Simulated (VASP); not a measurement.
A run of VASP 6.6.1:

File INCAR:

```
SYSTEM = MnPb3
ALGO = Normal
EDIFF = 1E-6
ENCUT = 520
GGA = PE
ISIF = 2
ISMEAR = 0
ISPIN = 2
LASPH = .True.
LCHARG = .False.
LMAXMIX = 4
LORBIT = 11
LREAL = .False.
LWAVE = .False.
MAGMOM = 0 0 0 4.53
NBANDS = 40
NELM = 150
PREC = Accurate
SIGMA = 0.1
```

KPOINTS

```
k-points
0
Gamma
  4 4 4
  0 0 0
```

The input POSCAR:

```
MnPb3
1.0
    4.7982961324      0.0000000000      0.0000000000
    0.0000000000      4.7982961324      0.0000000000
    0.0000000000      0.0000000000      4.7982961324
Pb Mn
3 1
Direct
    0.0000000000      0.5000000000      0.5000000000
    0.5000000000      0.0000000000      0.5000000000
    0.5000000000      0.5000000000      0.0000000000
    0.0000000000      0.0000000000      0.0000000000
```

Potentials or basis: VASP PAW PBE potentials, release 64 (Pb_d, Mn_pv).

Run with:

```bash
$ cat potpaw_PBE.64/Pb_d/POTCAR potpaw_PBE.64/Mn_pv/POTCAR > POTCAR
$ mpirun -np 1 vasp_std > vasp.out
```

Hardware: 1 thread of Intel(R) Xeon(R) Platinum 8375C CPU @ 2.90GHz (Ice Lake), with other jobs on the host.

Question: How long does it take, and how much memory?

Answer: It took 77 s on 1 thread of Intel(R) Xeon(R) Platinum 8375C CPU @ 2.90GHz (Ice Lake), with other jobs on the host, peak memory 0.27 GiB. Counts: scf iterations 16, k points 10.
